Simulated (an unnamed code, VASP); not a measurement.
# KTaO3 in VASP and in the unnamed code

The input INCAR:

```
PREC = Accurate
ENCUT = 600
EDIFF = 1E-6
ISMEAR = 0
SIGMA = 0.02
LREAL = F
LASPH = T
NELM = 120
ALGO = Normal
ISIF = 2
LWAVE = F
LCHARG = F
GGA = PE
NBANDS = 27
GGA_COMPAT = F
```

The input KPOINTS:

```
regular mesh
0
Gamma
  10 10 10
```

File POSCAR:

```
KTaO3
1.0
    3.9883000000      0.0000000000      0.0000000000
    0.0000000000      3.9883000000      0.0000000000
    0.0000000000      0.0000000000      3.9883000000
K Ta O
1 1 3
Direct
    0.5000000000      0.5000000000      0.5000000000
    0.0000000000      0.0000000000      0.0000000000
    0.5000000000      0.0000000000      0.0000000000
    0.0000000000      0.5000000000      0.0000000000
    0.0000000000      0.0000000000      0.5000000000
```

Input for the unnamed code:

```yaml
crystal:
  lattice:
    - [3.9883, 0.0, 0.0]
    - [0.0, 3.9883, 0.0]
    - [0.0, 0.0, 3.9883]
  atoms:
    - { symbol: K, position: [0.5, 0.5, 0.5] }
    - { symbol: Ta, position: [0.0, 0.0, 0.0] }
    - { symbol: O, position: [0.5, 0.0, 0.0] }
    - { symbol: O, position: [0.0, 0.5, 0.0] }
    - { symbol: O, position: [0.0, 0.0, 0.5] }
basis:
  ecutwfc: 420
kpoints:
  mp_grid: { grid: [10, 10, 10] }
hamiltonian:
  xc: pbe
scf:
  occupations: { method: gaussian, width: 0.02 }
output:
  forces: true
  stress: true
  eigenvalues: true
```

Alike in both runs: task single point; functional PBE; k mesh 10 × 10 × 10; occupations gaussian, width 0.02 eV; no spin polarisation.

|  | VASP | unnamed code |
| --- | --- | --- |
| version | VASP 6.6.1 | unnamed code |
| potentials or method | VASP PAW PBE potentials, release 64 (K_sv, Ta_pv, O) | scalar-relativistic, plane waves, PAW |
| plane-wave cutoff (eV) | 600 | 420 |
| valence electrons in the cell | 38 | 40 |

VASP gave:

```
gap on the k mesh at the Fermi level (eV) : 2.18
least direct gap on the mesh (eV)         : 2.80
pressure (GPa)                            : 5.9
```

Question: What did the unnamed code give for the same quantities?

Answer: gap on the k mesh at the Fermi level (eV): 2.22; least direct gap on the mesh (eV): 2.83; pressure (GPa): 5.4.

VASP's potentials hold 38 valence electrons a cell and the unnamed code's 40, so a difference there can come from the potentials and not from the codes.

Spin-orbit coupling is off throughout.

How long it took:

|  | VASP | unnamed code |
| --- | --- | --- |
| wall time | not given | 4.9 s |
| run on | 1 core | 1 thread |
| processor | Intel Xeon 8481C | Arm Neoverse V1 |
| launch command | `mpirun -np 1 vasp_std > vasp.out` | `dft run input.yaml --threads 1 --pin off --max-ram 3072MiB --backend cpu --events-out ev --progress --plain --runs-dir out` |

Each run was timed once on a host shared with other jobs, which can slow it. A run may also have computed things that aren't shown. The unnamed code was a development build.
